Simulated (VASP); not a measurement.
Here is a VASP 6.6.1 calculation.

File INCAR:

```
SYSTEM = Cs
PREC     = Accurate       ! precision mode
ENCUT    = 520            ! plane-wave cutoff, eV
EDIFF    = 1E-8           ! SCF threshold, eV
ISMEAR   = -1             ! smearing method
SIGMA    = 0.05           ! smearing width, eV
LREAL    = .False.        ! projectors in reciprocal space
LASPH    = .True.         ! aspherical terms in the spheres
NELM     = 100            ! most SCF steps
ALGO     = Normal         ! electronic algorithm
ISIF     = 2              ! what is computed and relaxed
LWAVE    = .False.        ! write WAVECAR
LCHARG   = .False.        ! write CHGCAR
GGA      = PE             ! functional
LEFG     = .True.       
NBANDS   = 10             ! bands
```

Contents of KPOINTS:

```
regular mesh
0
Gamma
  13 13 13
  0 0 0
```

POSCAR

```
Cs
1.0
   -3.0225000000      3.0225000000      3.0225000000
    3.0225000000     -3.0225000000      3.0225000000
    3.0225000000      3.0225000000     -3.0225000000
Cs
1
Direct
    0.0000000000      0.0000000000      0.0000000000
```

Potentials or basis: VASP PAW PBE potentials, release 64 (Cs_sv).

The run is started by

```sh
$ cat potpaw_PBE.64/Cs_sv/POTCAR > POTCAR
$ mpirun -np 1 vasp_std > vasp.out
```

(1) Estimate the pressure.

(2) What does it give for the band gap on the k mesh?

Answers

(1) 0.1 GPa.

(2) zero (an odd number of electrons rules out a gap without spin polarisation).

Caveat: spin-orbit coupling is left out, which moves the levels of the heavy elements.

The VASP run behind this took 30 s (wall time) on one MPI rank of Intel Xeon 6975P-C (Granite Rapids). The host was shared with other jobs.
